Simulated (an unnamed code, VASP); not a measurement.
## Two plane-wave programs on NaI

The input POSCAR:

```
NaI
1.0
    0.0000000000      3.2297205588      3.2297205588
    3.2297205588      0.0000000000      3.2297205588
    3.2297205588      3.2297205588      0.0000000000
Na I
1 1
Direct
    0.0000000000      0.0000000000      0.0000000000
    0.5000000000      0.5000000000      0.5000000000
```

Contents of INCAR.step1:

```
PREC = Accurate
ENCUT = 520
ISMEAR = 0
SIGMA = 0.01
LREAL = F
LASPH = T
NELM = 100
NBANDS = 14
GGA = PE
ALGO = Normal
EDIFF = 1E-4
LWAVE = T
LCHARG = F
```

The input INCAR.step2:

```
PREC = Accurate
ENCUT = 520
EDIFF = 1E-6
ISMEAR = 0
SIGMA = 0.01
LREAL = F
LASPH = T
NELM = 100
ALGO = Normal
ISIF = 2
LWAVE = F
LCHARG = F
METAGGA = R2SCAN
LMIXTAU = T
NBANDS = 14
ISTART = 1
```

Contents of KPOINTS:

```
Automatic mesh
0
Gamma
  8 8 8
```

Input for the unnamed code:

```yaml
crystal:
  lattice:
    - [0.0, 3.2297205588, 3.2297205588]
    - [3.2297205588, 0.0, 3.2297205588]
    - [3.2297205588, 3.2297205588, 0.0]
  atoms:
    - { symbol: Na, position: [0.0, 0.0, 0.0] }
    - { symbol: I, position: [0.5, 0.5, 0.5] }
kpoints:
  mp_grid: { grid: [8, 8, 8] }
  band_path:
    path:
      - [0.0, 0.0, 0.0]
      - [0.5, 0.0, 0.5]
      - [0.625, 0.25, 0.625]
      - [0.375, 0.375, 0.75]
      - [0.5, 0.5, 0.5]
      - [0.5, 0.25, 0.75]
    npoints: 1
hamiltonian:
  xc: r2scan
scf:
  occupations: { method: fixed }
  n_extra_bands: 4
output:
  forces: true
  stress: true
  eigenvalues: true
```

Alike in both runs: task single point; functional r2SCAN; k mesh 8 × 8 × 8; no spin polarisation.

|  | VASP | unnamed code |
| --- | --- | --- |
| version | VASP 6.6.1 | unnamed code |
| potentials or method | VASP PAW PBE potentials, release 64 (Na_pv, I) | plane waves, PAW |
| plane-wave cutoff (eV) | 520 | 500 |
| occupations | gaussian, width 0.01 eV | fixed |
| valence electrons in the cell | 14 | 26 |

|  | VASP | unnamed code | unnamed code less VASP |
| --- | --- | --- | --- |
| gap on the k mesh at the Fermi level (eV) | 4.46 | 4.45 | -0.009 |
| pressure (GPa) | -0.1 | 0.0 | +0.09 |

VASP's potentials were made for PBE, not for r2SCAN. VASP's potentials hold 14 valence electrons a cell and the unnamed code's 26, so a difference there can come from the potentials and not from the codes.

Spin-orbit coupling is off throughout.

Cost of the runs:

|  | unnamed code | VASP |
| --- | --- | --- |
| wall time | 3.6 s | not given |
| run on | 2 threads | 1 core |
| processor | Arm Neoverse V1 | Intel Xeon 8259CL |
| launch command | `dft run input.yaml --threads 2 --pin off --max-ram 2211MiB --backend cpu --events-out ev --progress --plain --runs-dir out` | `mpirun -np 1 vasp_std > vasp.out` |

Each run was timed once on a host shared with other jobs, which can slow it. A run may also have computed things that aren't shown. The unnamed code was a development build.
